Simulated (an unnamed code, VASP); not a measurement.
Two plane-wave programs on Sc5S

The input INCAR:

```
PREC = Accurate
ENCUT = 520
EDIFF = 1E-6
ISMEAR = 0
SIGMA = 0.1
LREAL = F
LASPH = T
NELM = 80
ALGO = Normal
ISIF = 2
LWAVE = F
LCHARG = T
GGA = PE
LELF = T
LVHAR = T
NBANDS = 40
```

KPOINTS

```
Automatic mesh
0
Gamma
  12 12 4
```

POSCAR

```
Sc5S
1.0
    3.4079977961      0.0000000000      0.0000000000
   -1.7039988980      2.9514126674      0.0000000000
    0.0000000000      0.0000000000     13.7790423155
Sc S
5 1
Direct
    0.6666666667      0.3333333333      0.8828406300
    0.3333333333      0.6666666667      0.1171593700
    0.3333333333      0.6666666667      0.6897394913
    0.6666666667      0.3333333333      0.3102605087
    0.0000000000      0.0000000000      0.5000000000
    0.0000000000      0.0000000000      0.0000000000
```

Input for the unnamed code:

```yaml
crystal:
  lattice:
    - [3.4079977961, 0.0, 0.0]
    - [-1.703998898, 2.9514126674, 0.0]
    - [0.0, 0.0, 13.7790423155]
  atoms:
    - { symbol: Sc, position: [0.6666666667, 0.3333333333, 0.88284063] }
    - { symbol: Sc, position: [0.3333333333, 0.6666666667, 0.11715937] }
    - { symbol: Sc, position: [0.3333333333, 0.6666666667, 0.6897394913] }
    - { symbol: Sc, position: [0.6666666667, 0.3333333333, 0.3102605087] }
    - { symbol: Sc, position: [0.0, 0.0, 0.5] }
    - { symbol: S, position: [0.0, 0.0, 0.0] }
basis:
  ecutwfc: 420
kpoints:
  mp_grid: { grid: [12, 12, 4] }
  band_path:
    path:
      - [[0.0, 0.0, 0.0], [0.5, 0.0, 0.0], [0.33333333, 0.33333333, 0.0], [0.0, 0.0, 0.0], [0.0, 0.0, 0.5], [0.5, 0.0, 0.5], [0.33333333, 0.33333333, 0.5], [0.0, 0.0, 0.5]]
      - [[0.5, 0.0, 0.5], [0.5, 0.0, 0.0]]
      - [[0.33333333, 0.33333333, 0.5], [0.33333333, 0.33333333, 0.0]]
    npoints: 14
hamiltonian:
  xc: pbe
scf:
  occupations: { method: gaussian, width: 0.1 }
  n_extra_bands: 15
output:
  forces: true
  stress: true
  eigenvalues: true
  populations: true
  dos: { projected: true, de: 0.02, nscf_kmesh: { grid: [15, 15, 5] } }
  bader: true
  write_density: true
  write_potential: true
  elf: true
  volumetric_format: npy
```

Alike in both runs: task single point; functional PBE; k mesh 12 × 12 × 4; occupations gaussian, width 0.1 eV; no spin polarisation.

|  | VASP | unnamed code |
| --- | --- | --- |
| version | VASP 6.6.1 | unnamed code |
| potentials or method | VASP PAW PBE potentials, release 64 (Sc_sv, S) | scalar-relativistic, plane waves, PAW |
| plane-wave cutoff (eV) | 520 | 420 |
| valence electrons in the cell | 61 | 61 |

```csv
,VASP,unnamed code,unnamed code less VASP
gap on the k mesh at the Fermi level (eV),none,none,-
pressure (GPa),0.1,0.0,-0.09
rms of the force components (eV/Å),0.011,0.000,-0.0110
```

Atom by atom the forces differ by 0.011 eV/Å (rms over components). A gap of «none» marks a metal or a gap that the smearing closes.

Run times:

- unnamed code: 109 s of wall time on 1 thread of an Intel Xeon Platinum 8488C (Sapphire Rapids), started by `dft run input.yaml --threads 1 --pin off --max-ram 2560MiB --backend cpu --events-out ev --progress --plain --runs-dir out`.

Each run was timed once on a shared host, so it is rough. A run may also have computed things that aren't shown. The unnamed code was a development build. These times show the scale of the cost.
